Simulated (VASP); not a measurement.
Set up this calculation in VASP 6.6.1, as the native input.

```yaml
Task: single point
Functional: r2SCAN
Potentials_or_basis: VASP PAW PBE potentials, release 64 (S, Yb, Na_pv)
Cutoff: 520 eV
k_mesh: 5 × 5 × 3, shifted
Occupations: fermi-dirac, width 0.0221 eV
Spin: no spin polarisation
Hubbard_terms: Yb f U = 7.09 eV
Dipole_correction: no
Further_INCAR_settings: ALGO = Normal; EDIFF = 1e-06; NBANDS = 30
```

NaYbS2:

```xyz
4
Lattice="3.9138 -0.0106 -0.0142 -1.9661 3.4154 0.0527 -1.9841 1.2317 6.7885" Properties=species:S:1:pos:R:3 pbc="T T T"
S    -1.9955    3.4884    5.3199
S     1.8449    1.1324    1.3039
Yb    0.2143    0.0341    0.1374
Na    0.0095    2.3374    3.2764
```

The input as run:

POSCAR

```
NaYbS2
1.0
    3.9137740000     -0.0105850000     -0.0141910000
   -1.9660540000      3.4154370000      0.0526580000
   -1.9841400000      1.2317100000      6.7885330000
S Yb Na
2 1 1
Direct
    0.2572300000      0.7414400000      0.7784440000
    0.7014190000      0.2646780000      0.1914810000
    0.0665150000      0.0028500000      0.0203630000
    0.5033030000      0.5129340000      0.4797110000
```

INCAR.step1

```
PREC = Accurate
ENCUT = 520
ISMEAR = -5
SIGMA = 0.0221
LREAL = F
LASPH = T
NELM = 150
LMAXMIX = 6
LDAU = T
LDAUTYPE = 2
LDAUL = -1 3 -1
LDAUU = 0 7.09 0
LDAUJ = 0 0 0
NBANDS = 30
GGA = PE
ALGO = Normal
EDIFF = 1E-4
LWAVE = T
LCHARG = F
```

INCAR.step2

```
PREC = Accurate
ENCUT = 520
EDIFF = 1E-6
ISMEAR = -1
SIGMA = 0.0221
LREAL = F
LASPH = T
NELM = 150
ALGO = Normal
ISIF = 2
LWAVE = F
LCHARG = F
LMAXMIX = 6
LDAU = T
LDAUTYPE = 2
LDAUL = -1 3 -1
LDAUU = 0 7.09 0
LDAUJ = 0 0 0
LDAUPRINT = 1
METAGGA = R2SCAN
LMIXTAU = T
LORBIT = 11
NBANDS = 30
ISTART = 1
```

KPOINTS

```
Automatic mesh
0
Gamma
  5 5 3
  0 0.5 0
```

Potentials or basis: VASP PAW PBE potentials, release 64 (S, Yb, Na_pv).

Run with:

```console
$ cat potpaw_PBE.64/S/POTCAR potpaw_PBE.64/Yb/POTCAR potpaw_PBE.64/Na_pv/POTCAR > POTCAR
$ cp INCAR.step1 INCAR
$ mpirun -np 1 vasp_std > vasp.out
$ cp INCAR.step2 INCAR
$ mpirun -np 1 vasp_std > vasp.out
```

Results of the run:

- Pressure: 4.7 GPa
- Largest force: 4.506 eV/Å
- Valence electrons inside the program's atomic spheres: S 3.73, 3.87; Yb 22.25; Na 6.01

Caveat: the k points lie up to 0.38 Å⁻¹ apart; the PAW data sets were made with another functional, which shifts forces and pressure a little; U without spin polarisation on a metal has little footing; tetrahedron occupations give inexact forces and stress in metals.

It took 8.4 min on 1 thread of Intel(R) Xeon(R) Platinum 8481C CPU @ 2.70GHz (Sapphire Rapids), on a shared host, peak memory 0.29 GiB.
